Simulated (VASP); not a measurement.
# TiC (Fm-3m) in VASP: notebook, part 2 of 2

VASP 6.6.1. Earlier steps stand in the parts before.

## (5) Single point, PBEsol

This run uses another cell than the first one, of 9.89 Å³/atom.

Contents of INCAR:

```
PREC = Accurate
ENCUT = 600
EDIFF = 1E-6
ISMEAR = -1
SIGMA = 0.15
LREAL = False
LASPH = True
NELM = 120
ALGO = Normal
ISIF = 2
LWAVE = False
LCHARG = False
GGA = PS
NBANDS = 15
GGA_COMPAT = False
```

Contents of KPOINTS:

```
regular mesh
0
Gamma
  16 16 16
```

Contents of POSCAR:

```
TiC
1.0
    0.0000000000      2.1466417719      2.1466417719
    2.1466417719      0.0000000000      2.1466417719
    2.1466417719      2.1466417719      0.0000000000
Ti C
1 1
Direct
    0.0000000000      0.0000000000      0.0000000000
    0.5000000000      0.5000000000      0.5000000000
```

Potentials or basis: VASP PAW PBE potentials, release 64 (Ti_sv, C).

Launch:

```
> cat potpaw_PBE.64/Ti_sv/POTCAR potpaw_PBE.64/C/POTCAR > POTCAR
> mpirun -np 1 vasp_std > vasp.out
```

OUTCAR:

```text
PREC = Accurate
   ENCUT = 600
   EDIFF = 1E-6
   ISMEAR = -1
   LREAL = False
   LASPH = True
   NELM = 120
   ISIF = 2
   GGA = PS

 ion  position               nearest neighbor table
   1  0.000  0.000  0.000-   2 2.15   2 2.15   2 2.15   2 2.15   2 2.15   2 2.15
   2  0.500  0.500  0.500-   1 2.15   1 2.15   1 2.15   1 2.15   1 2.15   1 2.15

  LATTYP: Found a face centered cubic cell.
 ALAT       =     4.2932835438

  Lattice vectors:

 A1 = (   0.0000000000,   2.1466417719,   2.1466417719)
 A2 = (   2.1466417719,   0.0000000000,   2.1466417719)
 A3 = (   2.1466417719,   2.1466417719,   0.0000000000)

Analysis of symmetry for initial positions (statically):
=====================================================================
 Subroutine PRICEL returns:
 Original cell was already a primitive cell.

 Routine SETGRP: Setting up the symmetry group for a
 face centered cubic supercell.

 Subroutine GETGRP returns: Found 48 space group operations
 (whereof 48 operations were pure point group operations)
 out of a pool of 48 trial point group operations.

The static configuration has the point symmetry O_h .

Analysis of symmetry for dynamics (positions and initial velocities):
=====================================================================
 Subroutine PRICEL returns:
 Original cell was already a primitive cell.

 Routine SETGRP: Setting up the symmetry group for a
 face centered cubic supercell.

 Subroutine GETGRP returns: Found 48 space group operations
 (whereof 48 operations were pure point group operations)
 out of a pool of 48 trial point group operations.

The dynamic configuration has the point symmetry O_h .

 Subroutine INISYM returns: Found 48 space group operations
 (whereof 48 operations are pure point group operations),
 and found     1 'primitive' translations

----------------------------------------------------------------------------------------

                                     Primitive cell
[... 119 lines left out ...]
   IVDW    =     0    specifies the selected vdW correction
   LEPSILON=     F    determine dielectric tensor
   LRPA    =     F    only Hartree local field effects (RPA)
 non-spin polarized calculation
  energy-cutoff  :      600.00
  volume of cell :       19.78
 maximum number of plane-waves:       684
   NGX = 13   NGY = 13   NGZ = 13

 number of electron      16.0000003 magnetization

 Free energy of the ion-electron system (eV)
  ---------------------------------------------------
  ext. energy  EPLUGINS =         0.00000000
  ---------------------------------------------------
  free energy    TOTEN  =       -19.81396552 eV

  energy without entropy =      -19.78927608  energy(sigma->0) =      -19.80162080

 E-fermi :   9.6053     XC(G=0): -12.9983

 val. band max:        9.5939919461   @ k =   0.1250   0.1250   0.0000
 cond. band min:       9.6058175355   @ k =   0.1250   0.0625   0.0000
 fundamental gap:      0.0118255894
 Fermi energy:         9.6053222537

 k-point     1 :       0.0000    0.0000    0.0000
  band No.  band energies     occupation
      1     -46.6345      2.00000
      2     -22.7470      2.00000
      3     -22.7470      2.00000
      4     -22.7470      2.00000
      5      -2.8762      2.00000
      6      10.2897      0.02066
      7      10.2897      0.02066
      8      10.2897      0.02066
      9      11.3515      0.00002
     10      11.3515      0.00002
     11      11.3515      0.00002
     12      11.4000      0.00001
     13      11.4000      0.00001
     14      20.4860      0.00000
[... 401 lines left out ...]
      2     -22.7999      2.00000
      3     -22.7616      2.00000
      4     -22.7482      2.00000
      5      -2.6333      2.00000
      6       9.3846      1.62657
      7       9.5575      1.15795
      8       9.5904      1.04977
      9      10.4057      0.00958
     10      11.0304      0.00015
     11      11.9509      0.00000
     12      12.5481      0.00000
     13      13.4363      0.00000
     14      20.8851      0.00000
     15      23.7695      0.00000

 [... further k-points ...]

------------------------ aborting loop because EDIFF is reached ----------------------------------------

  FORCE on cell =-STRESS in cart. coord.  units (eV):
  Direction    XX          YY          ZZ          XY          YZ          ZX
  --------------------------------------------------------------------------------------
  -------------------------------------------------------------------------------------
  Total        0.0306253      0.0306253      0.0306253      0.0000000      0.0000000     -0.0000000
  in kB        2.4801760      2.4801760      2.4801760      0.0000000      0.0000000     -0.0000000
  external PRESSURE =       2.4801760 kB  Pullay stress =       0.0000000 kB

 VOLUME and BASIS-vectors are now :
 -----------------------------------------------------------------------------
  energy-cutoff  :      600.00
  volume of cell :       19.78
      direct lattice vectors                 reciprocal lattice vectors
     0.000000000  2.146641772  2.146641772    -0.232921956  0.232921956  0.232921956
     2.146641772  0.000000000  2.146641772     0.232921956 -0.232921956  0.232921956
     2.146641772  2.146641772  0.000000000     0.232921956  0.232921956 -0.232921956

 POSITION                                       TOTAL-FORCE (eV/Angst)
 -----------------------------------------------------------------------------------
      0.00000      0.00000      0.00000         0.000000      0.000000     -0.000000
      2.14664      2.14664      2.14664         0.000000      0.000000      0.000000
 -----------------------------------------------------------------------------------
    total drift:                                0.000000     -0.000000     -0.000000

  FREE ENERGIE OF THE ION-ELECTRON SYSTEM (eV)
  ---------------------------------------------------
  free  energy   TOTEN  =       -19.8139655191 eV

  energy  without entropy=      -19.7892760763  energy(sigma->0) =      -19.80162080
```

OSZICAR:

```text
N       E                     dE             d eps       ncg     rms          rms(c)
DAV:   1     0.124697440731E+03    0.12470E+03   -0.87445E+03  4382   0.142E+03
DAV:   2    -0.169808477298E+02   -0.14168E+03   -0.13290E+03  4644   0.355E+02
DAV:   3    -0.248847589700E+02   -0.79039E+01   -0.77508E+01  5741   0.804E+01
DAV:   4    -0.251542158009E+02   -0.26946E+00   -0.26915E+00  5300   0.136E+01
DAV:   5    -0.251619146996E+02   -0.76989E-02   -0.76979E-02  5770   0.194E+00    0.190E+01
DAV:   6    -0.203442247781E+02    0.48177E+01   -0.10985E+01  6218   0.562E+01    0.656E+00
DAV:   7    -0.198503797352E+02    0.49385E+00   -0.18479E+00  5090   0.192E+01    0.518E+00
DAV:   8    -0.198167773842E+02    0.33602E-01   -0.11769E-01  4972   0.424E+00    0.269E+00
DAV:   9    -0.198183438011E+02   -0.15664E-02   -0.72018E-02  5732   0.308E+00    0.921E-01
DAV:  10    -0.198153611799E+02    0.29826E-02   -0.94693E-03  5574   0.145E+00    0.582E-01
DAV:  11    -0.198139979966E+02    0.13632E-02   -0.27597E-03  5058   0.746E-01    0.809E-02
DAV:  12    -0.198139710236E+02    0.26973E-04   -0.23727E-04  4903   0.173E-01    0.329E-02
DAV:  13    -0.198139657718E+02    0.52517E-05   -0.12241E-05  5582   0.332E-02    0.399E-03
DAV:  14    -0.198139655191E+02    0.25275E-06   -0.47430E-07  3487   0.101E-02
   1 F= -.19813966E+02 E0= -.19801621E+02  d E =-.246894E-01
```

stdout:

```text
POSCAR found type information on POSCAR TiC
 POSCAR found :  2 types and       2 ions
 scaLAPACK will be used
 -----------------------------------------------------------------------------
|                                                                             |
|                                                                             |
|     You enforced a specific xc type in the INCAR file but a different       |
|     I HOPE YOU KNOW WHAT YOU ARE DOING!                                     |
|                                                                             |
 -----------------------------------------------------------------------------

 LDA part: xc-table for (Slater+PW92), standard interpolation
 POSCAR, INCAR and KPOINTS ok, starting setup
 FFT: planning ... GRIDC
 FFT: planning ... GRID_SOFT
 FFT: planning ... GRID
 WAVECAR not read
 entering main loop
```

Run time: 31 s. Hardware: 1 thread of Intel Xeon 8481C, shared host; peak memory 0.18 GiB.

What came out:

```
Free energy            : -19.8140 eV
Pressure               : 0.2 GPa
Band gap on the k mesh : zero (bands 8 and 9 overlap by 1.09 eV)
```

Levels at points of the mesh, in eV from the Fermi level:
```
           k point  band 4  band 5  band 6  band 7  band 8  band 9  band 10  band 11  band 12  band 13
(0.00, 0.00, 0.00)  -32.35  -12.48    0.68    0.68    0.68    1.75     1.75     1.75     1.79     1.79
(0.50, 0.00, 0.00)  -32.41   -8.83   -5.99   -2.97   -2.97    3.04     3.04     4.27     8.32     8.48
(0.50, 0.50, 0.00)  -32.54  -10.16   -3.45   -1.74    0.01    0.01     2.85     3.67     3.67     6.13
```

Caveat: the PAW data sets were made with another functional, which shifts forces and pressure a little.

## (6) Overview

| task | cell | k mesh | smearing | gap on the mesh (eV) | pressure (GPa) |
| --- | --- | --- | --- | --- | --- |
| relaxation of cell and atoms | relaxed from a = 3.063 Å, angles 60.0°, 2 atoms | 14 × 14 × 14 | gaussian 0.1 eV | none | 0.0 |
| single point | a = 3.063 Å, angles 60.0°, 2 atoms | 8 × 8 × 8 | gaussian 0.1 eV | none | -6.6 |
| single point | a = 3.036 Å, angles 60.0°, 2 atoms | 14 × 14 × 14 | gaussian 0.1 eV | none | 0.2 |
| single point | a = 3.036 Å, angles 60.0°, 2 atoms | 16 × 16 × 16 | fermi-dirac 0.15 eV | none | 0.2 |

Alike in all rows: level PBEsol; potentials or basis VASP PAW PBE potentials, release 64 (Ti_sv, C); no spin polarisation; cutoff (eV) 600.

Caveats: the PAW data sets were made with another functional, which shifts forces and pressure a little; the cell stands under tension (at least some runs).

Absolute energies hang on the potentials; compare differences alone.

The gap in the log of VASP goes by the Fermi energy; the results here count the filled bands.